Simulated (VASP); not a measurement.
# Ca2B (CdCl2 type) (R-3m) in VASP: single point with PBE

Aim: the single point of Ca2B (CdCl2 type) with PBE.

Everything below comes from runs of VASP 6.6.1. Logs are shortened: lines on timing, memory, paths and dates and some standing lists are left out, and cuts for length are marked.

## 1. The cell of the first run

Symmetry: R-3m, No. 166, trigonal system. Conventional cell: a = 3.937 Å, b = 3.937 Å, c = 19.722 Å, α = 90.00°, β = 90.00°, γ = 120.00°. Within 3.6 Å of B (site symmetry -3m) lie 6 Ca at 2.71 Å. Ca (site symmetry 3m) has 3 B at 2.71 Å and 9 Ca at 3.71 to 3.94 Å within 4.0 Å.

## 2. Single point, PBE

Input file POSCAR:

```
Ca2B
1.0
    1.9684863762     -1.1365061392      6.5739208359
    0.0000000000      2.2730122784      6.5739208359
   -1.9684863762     -1.1365061392      6.5739208359
B Ca
1 2
Direct
    0.0000000000      0.0000000000      0.0000000000
    0.2589534148      0.2589534148      0.2589534148
    0.7410465852      0.7410465852      0.7410465852
```

Input file INCAR.step1:

```
SYSTEM = Ca2B
  ALGO = Normal
  EDIFF = 1E-7
  ENCUT = 520
  GGA = PE
  ISIF = 2
  ISMEAR = -1
  LASPH = .TRUE.
  LCHARG = .TRUE.
  LREAL = .FALSE.
  LWAVE = .FALSE.
  NBANDS = 18
  NELM = 60
  PREC = Accurate
  SIGMA = 0.05
```

Input file KPOINTS.step1:

```
k-points
0
G
  11 11 11
  0 0 0
```

Input file INCAR.step2:

```
SYSTEM = Ca2B
  ALGO = Normal
  EDIFF = 1E-7
  ENCUT = 520
  GGA = PE
  ICHARG = 11
  ISIF = 2
  ISMEAR = -5
  LASPH = .TRUE.
  LCHARG = .FALSE.
  LORBIT = 11
  LREAL = .FALSE.
  LWAVE = .FALSE.
  NBANDS = 18
  NEDOS = 2001
  NELM = 60
  PREC = Accurate
  SIGMA = 0.05
```

Input file KPOINTS.step2:

```
k-points
0
G
  17 17 17
  0 0 0
```

Potentials or basis: VASP PAW PBE potentials, release 64 (B, Ca_sv).

Launch:

```
cat potpaw_PBE.64/B/POTCAR potpaw_PBE.64/Ca_sv/POTCAR > POTCAR
cp INCAR.step1 INCAR
cp KPOINTS.step1 KPOINTS
mpirun -np 1 vasp_std > vasp.out
cp INCAR.step2 INCAR
cp KPOINTS.step2 KPOINTS
mpirun -np 1 vasp_std > vasp.out
```

OUTCAR:

```text
SYSTEM = Ca2B
   EDIFF = 1E-7
   ENCUT = 520
   GGA = PE
   ICHARG = 11
   ISIF = 2
   ISMEAR = -5
   LASPH = .TRUE.
   LORBIT = 11
   LREAL = .FALSE.
   NELM = 60
   PREC = Accurate

 ion  position               nearest neighbor table
   1  0.000  0.000  0.000-
   2  0.259  0.259  0.259-
   3  0.741  0.741  0.741-

  LATTYP: Found a trigonal (rhomboedric) cell.
 ALAT       =     6.9557903918
 COS(alpha) =     0.8398223751

  Lattice vectors:

 A1 = (   1.9684863762,  -1.1365061392,   6.5739208359)
 A2 = (   0.0000000000,   2.2730122784,   6.5739208359)
 A3 = (  -1.9684863762,  -1.1365061392,   6.5739208359)

Analysis of symmetry for initial positions (statically):
=====================================================================
 Subroutine PRICEL returns:
 Original cell was already a primitive cell.

 Routine SETGRP: Setting up the symmetry group for a
 trigonal (rhombohedral) supercell.

 Subroutine GETGRP returns: Found 12 space group operations
 (whereof 12 operations were pure point group operations)
 out of a pool of 12 trial point group operations.

The static configuration has the point symmetry D_3d.

Analysis of symmetry for dynamics (positions and initial velocities):
=====================================================================
 Subroutine PRICEL returns:
 Original cell was already a primitive cell.

 Routine SETGRP: Setting up the symmetry group for a
 trigonal (rhombohedral) supercell.

 Subroutine GETGRP returns: Found 12 space group operations
 (whereof 12 operations were pure point group operations)
 out of a pool of 12 trial point group operations.

The dynamic configuration has the point symmetry D_3d.

 Subroutine INISYM returns: Found 12 space group operations
 (whereof 12 operations are pure point group operations),
 and found     1 'primitive' translations

----------------------------------------------------------------------------------------

                                     Primitive cell

  volume of cell :      88.2429

  direct lattice vectors                    reciprocal lattice vectors
     1.968486376 -1.136506139  6.573920836     0.254002266 -0.146648277  0.050705407
     0.000000000  2.273012278  6.573920836     0.000000000  0.293296553  0.050705407
    -1.968486376 -1.136506139  6.573920836    -0.254002266 -0.146648277  0.050705407

  length of vectors
     6.955790392  6.955790392  6.955790392     0.297647285  0.297647285  0.297647285

  position of ions in fractional coordinates (direct lattice)
     0.000000000  0.000000000  0.000000000
     0.258953415  0.258953415  0.258953415
     0.741046585  0.741046585  0.741046585

  ion indices of the primitive-cell ions
   primitive index   ion index
                 1           1
                 2           2
                 3           3

----------------------------------------------------------------------------------------

 KPOINTS: k-points

Automatic generation of k-mesh.
 Grid dimensions read from file:
 generate k-points for:   17   17   17

 Generating k-lattice:

  Cartesian coordinates                     Fractional coordinates (reciprocal lattice)
     0.014941310 -0.008626369  0.002982671     0.058823529  0.000000000  0.000000000
     0.000000000  0.017252738  0.002982671     0.000000000  0.058823529  0.000000000
    -0.014941310 -0.008626369  0.002982671     0.000000000  0.000000000  0.058823529

  Length of vectors
     0.017508664  0.017508664  0.017508664

  Shift w.r.t. Gamma in fractional coordinates (k-lattice)
     0.000000000  0.000000000  0.000000000

 TETIRR: Found   2465 inequivalent tetrahedra from    29478

 Subroutine IBZKPT returns following result:
 ===========================================

 Found    489 irreducible k-points:

 Following reciprocal coordinates:
            Coordinates               Weight
  0.000000  0.000000  0.000000      1.000000
  0.058824  0.000000  0.000000      6.000000
  0.117647  0.000000  0.000000      6.000000
  0.176471  0.000000  0.000000      6.000000
  0.235294  0.000000  0.000000      6.000000
  0.294118  0.000000  0.000000      6.000000
[... 16 lines left out ...]
 -0.176471  0.058824  0.000000     12.000000
 -0.117647  0.058824 -0.000000     12.000000
 [... further k-points ...]
   k-points           NKPTS =    489   k-points in BZ     NKDIM =    489   number of bands    NBANDS=     18
   number of dos      NEDOS =   2001   number of ions     NIONS =      3
   total plane-waves  NPLWV = 157464
   dimension x,y,z NGX =    54 NGY =   54 NGZ =   54
   dimension x,y,z NGXF=   108 NGYF=  108 NGZF=  108
   ions per type =               1   2
   NGX,Y,Z   is equivalent  to a cutoff of  12.91, 12.91, 12.91 a.u.
   NGXF,Y,Z  is equivalent  to a cutoff of  25.81, 25.81, 25.81 a.u.
 SYSTEM =  Ca2B
   PREC   = accura    normal or accurate (medium, high low for compatibility)
   ISTART =      0    job   : 0-new  1-cont  2-samecut
   ICHARG =     11    charge: 1-file 2-atom 10-const
   ISPIN  =      1    spin polarized calculation?
   LNONCOLLINEAR =      F non collinear calculations
   LSORBIT =      F    spin-orbit coupling
   LASPH  =      T    aspherical Exc in radial PAW
   ENCUT  =  520.0 eV  38.22 Ry    6.18 a.u.  12.93 12.93 12.93*2*pi/ulx,y,z
   NELM   =     60;   NELMIN=  2; NELMDL=  0     # of ELM steps
   EDIFF  = 0.1E-06   stopping-criterion for ELM
   LREAL  =      F    real-space projection
   EDIFFG = 0.1E-05   stopping-criterion for IOM
   NSW    =      0    number of steps for IOM
   IBRION =     -1    ionic relax: 0-MD 1-quasi-New 2-CG
   NFREE  =      0    steps in history (QN), initial steepest desc. (CG)
   ISIF   =      2    stress and relaxation
   ISYM   =      2    0-nonsym 1-usesym 2-fastsym
   POTIM  = 0.5000    time-step for ionic-motion
   TEBEG  =    0.0;   TEEND  =   0.0 temperature during run
   PSTRESS=    0.0 pullay stress
   NELECT =      23.0000    total number of electrons
   NUPDOWN=      -1.0000    fix difference up-down
   EMIN   =  10.00;   EMAX   =-10.00  energy-range for DOS
   EFERMI =   0.00;   METHOD = LEGACY
   ISMEAR =    -5;   SIGMA  =   0.05  broadening in eV -4-tet -1-fermi 0-gaus
   EFERMI_NEDOS =   21; number of points for ismear=-14 and -15
   IALGO  =     38    algorithm
   IMIX   =      4    mixing-type and parameters
     AMIX     =   0.40;   BMIX     =  1.00
     AMIX_MAG =   1.60;   BMIX_MAG =  1.00
  volume/ion in A,a.u.               =      29.41       198.50
  Fermi-wavevector in a.u.,A,eV,Ry     =   1.045741  1.976164 14.878981  1.093574
  Thomas-Fermi vector in A             =   2.180550
   LORBIT       =     11    0 simple, 1 ext, 2 COOP (PROOUT), +10 PAW based schemes
   GGA     = PE    functional components
   LHFCALC =     F    Hartree Fock is set to
   AEXX    =    0.0000 exact exchange contribution
   IVDW    =     0    specifies the selected vdW correction
   LEPSILON=     F    determine dielectric tensor
   LRPA    =     F    only Hartree local field effects (RPA)
 non-spin polarized calculation
 Fermi weights with tetrahedron method with Bloechl corrections
  energy-cutoff  :      520.00
  volume of cell :       88.24
 maximum number of plane-waves:      2413
 NGX is ok and might be reduce to    54

 number of electron      23.0000002 magnetization

 Free energy of the ion-electron system (eV)
  ---------------------------------------------------
  ext. energy  EPLUGINS =         0.00000000
  ---------------------------------------------------
  free energy    TOTEN  =        -9.19510123 eV

  energy without entropy =       -9.19510123  energy(sigma->0) =       -9.19510123

 E-fermi :   1.9871     XC(G=0):  -8.1286

 val. band max:        2.0155032470   @ k =  -0.1765   0.2353   0.1176
 cond. band min:       1.9610423155   @ k =  -0.1765   0.2353   0.0588
 fundamental gap:     -0.0544609315
 Fermi energy:         1.9870794213

 k-point     1 :       0.0000    0.0000    0.0000
  band No.  band energies     occupation
      1     -38.9527      2.00000
      2     -38.9363      2.00000
      3     -20.0868      2.00000
      4     -19.9302      2.00000
      5     -19.9147      2.00000
      6     -19.9147      2.00000
[... 10 lines left out ...]
     17       6.0032      0.00000
     18       6.0033      0.00000

 k-point     2 :       0.0588    0.0000    0.0000
  band No.  band energies     occupation
      1     -38.9523      2.00000
      2     -38.9361      2.00000
      3     -20.0851      2.00000
      4     -19.9323      2.00000
      5     -19.9171      2.00000
      6     -19.9158      2.00000
[... 10 lines left out ...]
     17       5.8158      0.00000
     18       5.9978      0.00000

 k-point     3 :       0.1176    0.0000    0.0000
  band No.  band energies     occupation
      1     -38.9510      2.00000
      2     -38.9356      2.00000
      3     -20.0804      2.00000
      4     -19.9402      2.00000
      5     -19.9223      2.00000
      6     -19.9191      2.00000
[... 10 lines left out ...]
     17       5.4560      0.00000
     18       6.0040      0.00000

 k-point     4 :       0.1765    0.0000    0.0000
  band No.  band energies     occupation
      1     -38.9491      2.00000
      2     -38.9349      2.00000
      3     -20.0731      2.00000
      4     -19.9551      2.00000
      5     -19.9284      2.00000
      6     -19.9239      2.00000
[... 375 lines left out ...]
      4     -19.9851      2.00000
      5     -19.9550      2.00000
      6     -19.9360      2.00000
[... 10 lines left out ...]
     17       5.4104      0.00000
     18       6.2050      0.00000

 k-point    23 :      -0.1765    0.0588    0.0000
  band No.  band energies     occupation
      1     -38.9477      2.00000
      2     -38.9344      2.00000
      3     -20.0686      2.00000
      4     -19.9652      2.00000
      5     -19.9394      2.00000
      6     -19.9290      2.00000
[... 10 lines left out ...]
     17       5.2587      0.00000
     18       6.0507      0.00000

 k-point    24 :      -0.1176    0.0588   -0.0000
  band No.  band energies     occupation
      1     -38.9499      2.00000
      2     -38.9351      2.00000
      3     -20.0765      2.00000
      4     -19.9483      2.00000
      5     -19.9267      2.00000
      6     -19.9240      2.00000
[... 10 lines left out ...]
     17       5.3392      0.00000
     18       5.9397      0.00000

 [... further k-points ...]

------------------------ aborting loop because EDIFF is reached ----------------------------------------

  FORCE on cell =-STRESS in cart. coord.  units (eV):
  Direction    XX          YY          ZZ          XY          YZ          ZX
  --------------------------------------------------------------------------------------
  -------------------------------------------------------------------------------------
  Total        0.0567624      0.0567624      0.0532023     -0.0000000     -0.0000000     -0.0000000
  in kB        1.0306034      1.0306034      0.9659645     -0.0000000     -0.0000000     -0.0000000
  external PRESSURE =       1.0090571 kB  Pullay stress =       0.0000000 kB

 VOLUME and BASIS-vectors are now :
 -----------------------------------------------------------------------------
  energy-cutoff  :      520.00
  volume of cell :       88.24
      direct lattice vectors                 reciprocal lattice vectors
     1.968486376 -1.136506139  6.573920836     0.254002266 -0.146648277  0.050705407
     0.000000000  2.273012278  6.573920836     0.000000000  0.293296553  0.050705407
    -1.968486376 -1.136506139  6.573920836    -0.254002266 -0.146648277  0.050705407

 POSITION                                       TOTAL-FORCE (eV/Angst)
 -----------------------------------------------------------------------------------
      0.00000      0.00000      0.00000        -0.000000      0.000000     -0.000000
      0.00000      0.00000      5.10702         0.000000     -0.000000      0.007243
      0.00000      0.00000     14.61474         0.000000     -0.000000     -0.007243
 -----------------------------------------------------------------------------------
    total drift:                               -0.000000     -0.000000      0.000000

  FREE ENERGIE OF THE ION-ELECTRON SYSTEM (eV)
  ---------------------------------------------------
  free  energy   TOTEN  =        -9.1951012345 eV

  energy  without entropy=       -9.1951012345  energy(sigma->0) =       -9.19510123

 total charge

# of ion       s       p       d       tot
------------------------------------------
    1        0.776   0.815   0.000   1.591
    2        2.067   5.847   0.222   8.137
    3        2.067   5.847   0.222   8.137
--------------------------------------------------
tot          4.911  12.510   0.444  17.865
```

It took 27 min on 1 thread of Intel Xeon 6975P-C (Granite Rapids), shared host; peak memory 0.95 GiB.

Results:

```yaml
Valence_electrons_inside_the_program's_atomic_spheres: B 1.59; Ca 8.14
```
